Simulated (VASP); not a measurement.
# Sn4O7 (a cell with a defect) in VASP: a series of runs

Sn4O7 (a cell with a defect) is run at these levels: PBE+D3(BJ); tasks: single point.

Everything below comes from runs of VASP 6.6.1. Logs are shortened: lines on timing, memory, paths and dates and some standing lists are left out, and cuts for length are marked.

## (1) The cell of the first run

The cell holds a defect, 11 atoms: a = 5.692 Å, b = 5.692 Å, c = 5.692 Å, α = 69.32°, β = 69.32°, γ = 69.32°.

## (2) Single point, PBE+D3(BJ)

File INCAR:

```
SYSTEM = Sn4O7
PREC = Accurate ; ENCUT = 520
EDIFF = 1E-7 ; ISMEAR = 0
SIGMA = 0.05 ; LREAL = .FALSE.
LASPH = .TRUE. ; NELM = 100
ALGO = Normal ; ISIF = 2
LWAVE = .FALSE. ; LCHARG = .FALSE.
GGA = PE ; IVDW = 12
NBANDS = 60 ; NELECT = 96.0
KPAR = 4
```

File KPOINTS:

```
regular mesh
0
G
  6 6 6
  0 0 0
```

File POSCAR:

```
Sn4O7
1.0
    3.2375465924      1.8691983966      4.2928880043
   -3.2375465924      1.8691983966      4.2928880043
    0.0000000000     -3.7383967932      4.2928880043
Sn O
4 7
Direct
    0.8647861010      0.8647861010      0.8647861010
    0.3647882246      0.3647882246      0.8647861258
    0.3647882246      0.8647861258      0.3647882246
    0.8647861258      0.3647882246      0.3647882246
    0.6211712003      0.1211725069      0.6211712003
    0.6211712003      0.6211712003      0.1211725069
    0.6084038764      0.6084038764      0.6084038764
    0.1211729409      0.1211729409      0.1211729409
    0.0439008551     -0.0893373250      0.5439027872
    0.1084008301      0.6084039388      0.1084008301
    0.6084039388      0.1084008301      0.1084008301
```

Potentials or basis: VASP PAW PBE potentials, release 64 (Sn_d, O).

The run is started by

```console
cat potpaw_PBE.64/Sn_d/POTCAR potpaw_PBE.64/O/POTCAR > POTCAR
mpirun -np 4 vasp_std > vasp.out
```

OUTCAR:

```text
SYSTEM = Sn4O7
   PREC = Accurate
   ENCUT = 520
   EDIFF = 1E-7
   ISMEAR = 0
   LREAL = .FALSE.
   LASPH = .TRUE.
   NELM = 100
   ISIF = 2
   GGA = PE
   IVDW = 12
   NELECT = 96.0
 IVDW          = 12

 ion  position               nearest neighbor table
   1  0.865  0.865  0.865-   9 1.73  10 2.12  11 2.12   6 2.12   5 2.12   4 3.24   3 3.24   4 3.24
                             3 3.24   2 3.24   2 3.24
   2  0.365  0.365  0.865-   5 2.12   7 2.12   8 2.12  10 2.12  11 2.12   4 3.24   3 3.24   1 3.24
                             1 3.24   4 3.24   3 3.24
   3  0.365  0.865  0.365-   9 1.73   6 2.12   7 2.12   8 2.12  11 2.12   2 3.24   4 3.24   1 3.24
                             1 3.24   2 3.24   4 3.24
   4  0.865  0.365  0.365-   5 2.12   6 2.12   7 2.12   8 2.12  10 2.12   9 2.40   2 3.24   3 3.24
                             1 3.24   1 3.24   2 3.24   3 3.24
   5  0.621  0.121  0.621-   4 2.12   2 2.12   1 2.12
   6  0.621  0.621  0.121-   3 2.12   4 2.12   1 2.12
   7  0.608  0.608  0.608-   2 2.12   3 2.12   4 2.12
   8  0.121  0.121  0.121-   2 2.12   3 2.12   4 2.12
   9  0.044  0.911  0.544-   1 1.73   3 1.73   4 2.40
  10  0.108  0.608  0.108-   1 2.12   4 2.12   2 2.12
  11  0.608  0.108  0.108-   1 2.12   3 2.12   2 2.12

  LATTYP: Found a trigonal (rhomboedric) cell.
 ALAT       =     5.6924948837
 COS(alpha) =     0.3530708029

  Lattice vectors:

 A1 = (   3.2375465924,   1.8691983966,   4.2928880043)
 A2 = (  -3.2375465924,   1.8691983966,   4.2928880043)
 A3 = (   0.0000000000,  -3.7383967932,   4.2928880043)

Analysis of symmetry for initial positions (statically):
=====================================================================
 Subroutine PRICEL returns:
 Original cell was already a primitive cell.

 Routine SETGRP: Setting up the symmetry group for a
 trigonal (rhombohedral) supercell.

 Subroutine GETGRP returns: Found  2 space group operations
 (whereof  1 operations were pure point group operations)
 out of a pool of 12 trial point group operations.

The static configuration has the point symmetry C_1 .
 The point group associated with its full space group is C_1h.

Analysis of symmetry for dynamics (positions and initial velocities):
=====================================================================
 Subroutine PRICEL returns:
 Original cell was already a primitive cell.

 Routine SETGRP: Setting up the symmetry group for a
 trigonal (rhombohedral) supercell.

 Subroutine GETGRP returns: Found  2 space group operations
[... 133 lines left out ...]
   NELECT =      96.0000    total number of electrons
   NUPDOWN=      -1.0000    fix difference up-down
   EMIN   =  10.00;   EMAX   =-10.00  energy-range for DOS
   EFERMI =   0.00;   METHOD = LEGACY
   ISMEAR =     0;   SIGMA  =   0.05  broadening in eV -4-tet -1-fermi 0-gaus
   EFERMI_NEDOS =   21; number of points for ismear=-14 and -15
   IALGO  =     38    algorithm
   IMIX   =      4    mixing-type and parameters
     AMIX     =   0.40;   BMIX     =  1.00
     AMIX_MAG =   1.60;   BMIX_MAG =  1.00
  volume/ion in A,a.u.               =      14.17        95.63
  Fermi-wavevector in a.u.,A,eV,Ry     =   1.392861  2.632126 26.396149  1.940062
  Thomas-Fermi vector in A             =   2.516563
   LORBIT       =      0    0 simple, 1 ext, 2 COOP (PROOUT), +10 PAW based schemes
   GGA     = PE    functional components
   LHFCALC =     F    Hartree Fock is set to
   AEXX    =    0.0000 exact exchange contribution
   IVDW    =    12    specifies the selected vdW correction
   LEPSILON=     F    determine dielectric tensor
   LRPA    =     F    only Hartree local field effects (RPA)
 non-spin polarized calculation
 Gauss-broadening in eV      SIGMA  =   0.05
  energy-cutoff  :      520.00
  volume of cell :      155.87
 maximum number of plane-waves:      4216
   NGX = 21   NGY = 21   NGZ = 21

 number of electron      96.0000015 magnetization

 Free energy of the ion-electron system (eV)
  ---------------------------------------------------
  ext. energy  EPLUGINS =         0.00000000
  ---------------------------------------------------
  free energy    TOTEN  =       -72.56157571 eV

  energy without entropy =      -72.56135249  energy(sigma->0) =      -72.56146410

 E-fermi :   4.9665     XC(G=0): -10.0835

 val. band max:        4.8944742217   @ k =   0.1667  -0.0000   0.0000
 cond. band min:       5.0004668575   @ k =   0.0000   0.0000   0.0000
 fundamental gap:      0.1059926358
 Fermi energy:         4.9665497258

 k-point     1 :       0.0000    0.0000    0.0000
  band No.  band energies     occupation
      1     -18.0146      2.00000
      2     -16.1688      2.00000
      3     -16.0682      2.00000
      4     -15.8337      2.00000
      5     -15.7013      2.00000
      6     -15.4854      2.00000
[... 1501 lines left out ...]
     59      13.7651      0.00000
     60      14.6033      0.00000

 [... further k-points ...]

------------------------ aborting loop because EDIFF is reached ----------------------------------------

 Edisp (eV)   -2.20129

 E8    (eV) :    -0.8899

  FORCE on cell =-STRESS in cart. coord.  units (eV):
  Direction    XX          YY          ZZ          XY          YZ          ZX
  --------------------------------------------------------------------------------------
  -------------------------------------------------------------------------------------
  Total      -6.22810     2.74105   -25.44791     7.76751    -1.22684     2.12494
  in kB     -64.01682    28.17442  -261.57148    79.83996   -12.61032    21.84167
  external pressure =      -99.14 kB  Pullay stress =        0.00 kB

 VOLUME and BASIS-vectors are now :
 -----------------------------------------------------------------------------
  energy-cutoff  :      520.00
  volume of cell :      155.87
      direct lattice vectors                 reciprocal lattice vectors
     3.237546592  1.869198397  4.292888004     0.154437932  0.089164782  0.077647806
    -3.237546592  1.869198397  4.292888004    -0.154437932  0.089164782  0.077647806
     0.000000000 -3.738396793  4.292888004     0.000000000 -0.178329563  0.077647806

 POSITION                                       TOTAL-FORCE (eV/Angst)
 -----------------------------------------------------------------------------------
      0.00000      0.00000     11.13729        -3.917480    -10.960330      1.850988
      0.00000     -1.86919      6.84442         2.395383     -1.382975      1.529510
     -1.61877      0.93460      6.84442         7.533184      8.872802      1.850988
      1.61877      0.93460      6.84442        -1.475417      0.851832     -2.890741
      1.61877     -0.93460      5.85342        -2.204993     -0.054515     -0.102625
      0.00000      1.86919      5.85342         0.120990     -0.069853      0.022985
      0.00000      0.00000      7.83543        -0.563145     -0.614202     -0.066277
      0.00000      0.00000      1.56055        -1.055285      1.936837     -0.102625
     -2.80618     -0.24906      6.43275        -0.974725      0.562758     -2.075938
     -1.61878      0.93461      3.54252         0.250342      0.794798     -0.066277
      1.61878      0.93461      3.54252        -0.108855      0.062848      0.050010
 -----------------------------------------------------------------------------------
    total drift:                                0.020511      0.035866      0.000403

  FREE ENERGIE OF THE ION-ELECTRON SYSTEM (eV)
  ---------------------------------------------------
  free  energy   TOTEN  =       -74.7628639027 eV

  energy  without entropy=      -74.7626406818  energy(sigma->0) =      -74.76275229
```

OSZICAR:

```text
N       E                     dE             d eps       ncg     rms          rms(c)
DAV:   1     0.142944329256E+04    0.14294E+04   -0.44855E+04  9196   0.246E+03
DAV:   2     0.228154020973E+03   -0.12013E+04   -0.11378E+04  8464   0.739E+02
DAV:   3    -0.570685434323E+02   -0.28522E+03   -0.27059E+03  9032   0.270E+02
DAV:   4    -0.824302012695E+02   -0.25362E+02   -0.24859E+02  9584   0.883E+01
DAV:   5    -0.833408310796E+02   -0.91063E+00   -0.90595E+00  9328   0.171E+01    0.209E+01
DAV:   6    -0.725490849613E+02    0.10792E+02   -0.32700E+01 12768   0.730E+01    0.807E+00
DAV:   7    -0.727110870289E+02   -0.16200E+00   -0.52759E+00  9064   0.114E+01    0.464E+00
DAV:   8    -0.725858344160E+02    0.12525E+00   -0.68217E-01 11768   0.684E+00    0.139E+00
DAV:   9    -0.725576982689E+02    0.28136E-01   -0.10376E-01 11824   0.343E+00    0.411E-01
DAV:  10    -0.725593224086E+02   -0.16241E-02   -0.29585E-02 10980   0.117E+00    0.226E-01
DAV:  11    -0.725608498157E+02   -0.15274E-02   -0.51125E-03  9976   0.429E-01    0.128E-01
DAV:  12    -0.725614569298E+02   -0.60711E-03   -0.10262E-03 10812   0.262E-01    0.447E-02
DAV:  13    -0.725615431719E+02   -0.86242E-04   -0.19961E-04  9008   0.109E-01    0.263E-02
DAV:  14    -0.725615702169E+02   -0.27045E-04   -0.48836E-05  9776   0.837E-02    0.102E-02
DAV:  15    -0.725615753113E+02   -0.50944E-05   -0.18171E-05  9216   0.284E-02    0.544E-03
DAV:  16    -0.725615754246E+02   -0.11329E-06   -0.41340E-06 10860   0.150E-02    0.351E-03
DAV:  17    -0.725615757475E+02   -0.32294E-06   -0.75223E-07  9520   0.628E-03    0.203E-03
DAV:  18    -0.725615757085E+02    0.39046E-07   -0.38233E-07  7108   0.481E-03
   1 F= -.74762864E+02 E0= -.74762752E+02  d E =-.223221E-03
```

Run time: 3.8 min. Hardware: 4 MPI ranks of Intel Xeon Platinum 8259CL at 2.50GHz (Skylake/Cascade Lake), shared host; peak memory 0.56 GiB.

Results:

- Free energy: -74.7629 eV
- Largest force: 11.786 eV/Å
- Dispersion energy per atom: -0.200 eV

Forces in eV/Å, atoms in the order of the input:
```
Sn   -3.917 -10.960   1.851
Sn    2.395  -1.383   1.530
Sn    7.533   8.873   1.851
Sn   -1.475   0.852  -2.891
O    -2.205  -0.055  -0.103
O     0.121  -0.070   0.023
O    -0.563  -0.614  -0.066
O    -1.055   1.937  -0.103
O    -0.975   0.563  -2.076
O     0.250   0.795  -0.066
O    -0.109   0.063   0.050
```

Levels at points of the mesh, in eV from the Fermi level:
```csv
k point,band 45,band 46,band 47,band 48,band 49,band 50,band 51,band 52
"(0.00, 0.00, 0.00)",-0.81,-0.56,-0.52,-0.13,0.03,2.86,3.94,4.82
"(0.50, 0.00, 0.00)",-0.82,-0.76,-0.59,-0.11,1.67,2.46,3.88,4.42
"(0.00, 0.50, 0.00)",-0.95,-0.69,-0.41,-0.21,1.73,2.61,3.32,5.03
"(0.50, 0.50, 0.00)",-1.28,-1.27,-0.58,-0.37,2.22,2.53,4.08,4.44
"(0.50, 0.00, 0.50)",-1.16,-0.97,-0.63,-0.22,2.01,2.47,3.70,4.68
"(0.50, 0.50, 0.50)",-1.38,-1.26,-1.23,-1.08,1.49,2.70,4.26,4.85
```

Caveat: the cell carries a net charge on a neutralising background, which shifts energy and pressure; the cell differs from its parent crystal (atoms taken out, atom 9 moved 0.500 of the way to it and -0.600 Å across, host rigid); the cell is charged against a uniform background, so pressure and absolute levels hang on convention; spin-orbit coupling is left out, which moves the levels of the heavy elements.

## (3) Single point, PBE+D3(BJ)

File INCAR:

```
SYSTEM = Sn4O7
PREC = Accurate ; ENCUT = 520
EDIFF = 1E-7 ; ISMEAR = 0
SIGMA = 0.05 ; LREAL = .False.
LASPH = .True. ; NELM = 60
ALGO = Normal ; ISIF = 2
LWAVE = .False. ; LCHARG = .False.
GGA = PE ; IVDW = 12
NELECT = 96.0 ; NBANDS = 60
KPAR = 4
```

File KPOINTS:

```
Automatic mesh
0
Gamma
  6 6 6
  0 0 0
```

POSCAR: that of step 2 with these lines changed.

```diff
@@ -16,3 +16,3 @@
     0.1211729409      0.1211729409      0.1211729409
-    0.0439008551     -0.0893373250      0.5439027872
+    0.1792866436      0.0625241704      0.6792887212
     0.1084008301      0.6084039388      0.1084008301
```

Potentials or basis: VASP PAW PBE potentials, release 64 (Sn_d, O).

The run is started by

```console
cat potpaw_PBE.64/Sn_d/POTCAR potpaw_PBE.64/O/POTCAR > POTCAR
mpirun -np 4 vasp_std > vasp.out
```

Wall time 11 min (4 MPI ranks of AMD EPYC, shared host); peak memory 0.53 GiB.

It converged, with:

- Free energy: -76.6474 eV
- Largest force: 3.808 eV/Å
- Dispersion energy per atom: -0.201 eV

Forces in eV/Å, atoms in the order of the input:
```
Sn  -2.029 -1.108  1.939
Sn   2.250 -1.299  1.769
Sn  -0.055  2.311  1.939
Sn  -0.087  0.050 -1.022
O    0.753  0.739  0.315
O    0.161 -0.093 -0.197
O   -0.337 -0.603 -0.503
O   -0.264 -1.022  0.315
O   -0.665  0.384 -3.730
O    0.353  0.593 -0.503
O   -0.080  0.046 -0.322
```

Levels at points of the mesh, in eV from the Fermi level:
```tsv
k point	band 46	band 47	band 48	band 49	band 50	band 51
(0.00, 0.00, 0.00)	-0.50	-0.49	-0.28	0.04	2.82	3.40
(0.50, 0.00, 0.00)	-0.64	-0.52	-0.07	0.80	2.23	3.43
(0.00, 0.50, 0.00)	-0.53	-0.46	-0.07	0.73	1.84	3.44
(0.50, 0.50, 0.00)	-0.82	-0.41	-0.37	1.37	2.22	3.16
(0.50, 0.00, 0.50)	-0.97	-0.60	-0.24	1.20	2.27	3.35
(0.50, 0.50, 0.50)	-1.24	-0.94	-0.89	1.11	3.08	3.44
```

Caveat: the cell carries a net charge on a neutralising background, which shifts energy and pressure; the cell differs from its parent crystal (atoms taken out, atom 9 moved 0.000 of the way to it and +0.600 Å across, host rigid); the cell is charged against a uniform background, so pressure and absolute levels hang on convention; spin-orbit coupling is left out, which moves the levels of the heavy elements.

## (4) Single point, PBE+D3(BJ)

File INCAR:

```
SYSTEM = Sn4O7
  ALGO = Normal
  EDIFF = 1E-6
  ENCUT = 520
  GGA = PE
  ISIF = 2
  ISMEAR = 0
  IVDW = 12
  KPAR = 4
  LASPH = .TRUE.
  LCHARG = .FALSE.
  LREAL = .FALSE.
  LWAVE = .FALSE.
  NBANDS = 60
  NELECT = 96.0
  NELM = 80
  PREC = Accurate
  SIGMA = 0.05
```

File KPOINTS:

```
k-points
0
G
  6 6 6
  0 0 0
```

POSCAR: that of step 3 with these lines changed.

```diff
@@ -16,3 +16,3 @@
     0.1211729409      0.1211729409      0.1211729409
-    0.1792866436      0.0625241704      0.6792887212
+    0.1062717916      0.1896220094      0.6062756363
     0.1084008301      0.6084039388      0.1084008301
```

Potentials or basis: VASP PAW PBE potentials, release 64 (Sn_d, O).

The run is started by

```console
cat potpaw_PBE.64/Sn_d/POTCAR potpaw_PBE.64/O/POTCAR > POTCAR
mpirun -np 4 vasp_std > vasp.out
```

OUTCAR:

```text
SYSTEM = Sn4O7
   EDIFF = 1E-6
   ENCUT = 520
   GGA = PE
   ISIF = 2
   ISMEAR = 0
   IVDW = 12
   LASPH = .TRUE.
   LREAL = .FALSE.
   NELECT = 96.0
   NELM = 80
   PREC = Accurate
 IVDW          = 12

 ion  position               nearest neighbor table
   1  0.865  0.865  0.865-  10 2.12  11 2.12   6 2.12   5 2.12   9 2.43   4 3.24   3 3.24   4 3.24
                             3 3.24   2 3.24   2 3.24
   2  0.365  0.365  0.865-   5 2.12   7 2.12   8 2.12  10 2.12  11 2.12   4 3.24   3 3.24   1 3.24
                             1 3.24   4 3.24   3 3.24
   3  0.365  0.865  0.365-   6 2.12   7 2.12   8 2.12  11 2.12   9 2.43   2 3.24   4 3.24   1 3.24
                             1 3.24   2 3.24   4 3.24
   4  0.865  0.365  0.365-   9 2.04   5 2.12   6 2.12   7 2.12   8 2.12  10 2.12   2 3.24   3 3.24
                             1 3.24   1 3.24   2 3.24   3 3.24
   5  0.621  0.121  0.621-   4 2.12   2 2.12   1 2.12
   6  0.621  0.621  0.121-   3 2.12   4 2.12   1 2.12
   7  0.608  0.608  0.608-   2 2.12   3 2.12   4 2.12
   8  0.121  0.121  0.121-   2 2.12   3 2.12   4 2.12
[... 220 lines left out ...]
      4     -15.7831      2.00000
      5     -15.6894      2.00000
      6     -15.6850      2.00000
[... 1501 lines left out ...]
     59      13.5065      0.00000
     60      14.3380      0.00000

 [... further k-points ...]

------------------------ aborting loop because EDIFF is reached ----------------------------------------

 Edisp (eV)   -2.21039

 E8    (eV) :    -0.8945

  FORCE on cell =-STRESS in cart. coord.  units (eV):
  Direction    XX          YY          ZZ          XY          YZ          ZX
  --------------------------------------------------------------------------------------
  -------------------------------------------------------------------------------------
  Total     -21.16491   -21.01523   -30.92452     0.12962    -0.38134     0.66051
  in kB    -217.54783  -216.00934  -317.86401     1.33237    -3.91971     6.78915
  external pressure =     -250.47 kB  Pullay stress =        0.00 kB

 VOLUME and BASIS-vectors are now :
 -----------------------------------------------------------------------------
  energy-cutoff  :      520.00
  volume of cell :      155.87
      direct lattice vectors                 reciprocal lattice vectors
     3.237546592  1.869198397  4.292888004     0.154437932  0.089164782  0.077647806
    -3.237546592  1.869198397  4.292888004    -0.154437932  0.089164782  0.077647806
     0.000000000 -3.738396793  4.292888004     0.000000000 -0.178329563  0.077647806

 POSITION                                       TOTAL-FORCE (eV/Angst)
 -----------------------------------------------------------------------------------
      0.00000      0.00000     11.13729        -2.444679     -0.831305      1.724447
      0.00000     -1.86919      6.84442         2.167269     -1.251273      1.090574
     -1.61877      0.93460      6.84442        -0.502409      2.532807      1.724447
      1.61877      0.93460      6.84442        -0.230539      0.133102     -1.265389
      1.61877     -0.93460      5.85342         0.617726      0.169421     -0.200109
      0.00000      1.86919      5.85342         0.073653     -0.042524     -0.189573
      0.00000      0.00000      7.83543        -1.607680     -0.751810     -0.528345
      0.00000      0.00000      1.56055         0.162140     -0.619677     -0.200109
     -0.26985     -1.71341      3.87291         1.847940     -1.066909     -1.389725
     -1.61878      0.93461      3.54252        -0.152753      1.768196     -0.528345
      1.61878      0.93461      3.54252         0.069331     -0.040029     -0.237872
 -----------------------------------------------------------------------------------
    total drift:                                0.026289      0.045183      0.000457

  FREE ENERGIE OF THE ION-ELECTRON SYSTEM (eV)
  ---------------------------------------------------
  free  energy   TOTEN  =       -76.6888892593 eV

  energy  without entropy=      -76.6881399986  energy(sigma->0) =      -76.68851463
```

Wall time 5.4 min (4 MPI ranks of AMD EPYC 9755, shared host); peak memory 0.54 GiB.

Results:

```
Free energy                : -76.6889 eV
Largest force              : 3.105 eV/Å
Dispersion energy per atom : -0.201 eV
```

Forces on the atoms (eV/Å):
```
Sn  -2.445 -0.831  1.724
Sn   2.167 -1.251  1.091
Sn  -0.502  2.533  1.724
Sn  -0.231  0.133 -1.265
O    0.618  0.169 -0.200
O    0.074 -0.043 -0.190
O   -1.608 -0.752 -0.528
O    0.162 -0.620 -0.200
O    1.848 -1.067 -1.390
O   -0.153  1.768 -0.528
O    0.069 -0.040 -0.238
```

Levels at points of the mesh, in eV from the Fermi level:
| k point | band 45 | band 46 | band 47 | band 48 | band 49 | band 50 | band 51 | band 52 |
| --- | --- | --- | --- | --- | --- | --- | --- | --- |
| (0.00, 0.00, 0.00) | -0.65 | -0.62 | -0.23 | -0.20 | 0.08 | 3.03 | 3.29 | 3.85 |
| (0.50, 0.00, 0.00) | -0.74 | -0.50 | -0.30 | -0.04 | 0.50 | 2.06 | 3.43 | 5.07 |
| (0.00, 0.50, 0.00) | -0.56 | -0.39 | -0.33 | -0.10 | 0.72 | 1.98 | 3.20 | 5.18 |
| (0.50, 0.50, 0.00) | -0.90 | -0.68 | -0.31 | -0.28 | 1.02 | 2.15 | 3.12 | 5.24 |
| (0.50, 0.00, 0.50) | -0.87 | -0.86 | -0.47 | -0.22 | 0.91 | 2.38 | 3.09 | 5.20 |
| (0.50, 0.50, 0.50) | -1.20 | -1.11 | -0.99 | -0.82 | 0.70 | 3.00 | 3.20 | 4.55 |

Caveat: the cell carries a net charge on a neutralising background, which shifts energy and pressure; the cell differs from its parent crystal (atoms taken out, atom 9 moved -0.167 of the way to it and -0.000 Å across, host rigid); the cell is charged against a uniform background, so pressure and absolute levels hang on convention; spin-orbit coupling is left out, which moves the levels of the heavy elements.

(Continued in part 2 of 2.)
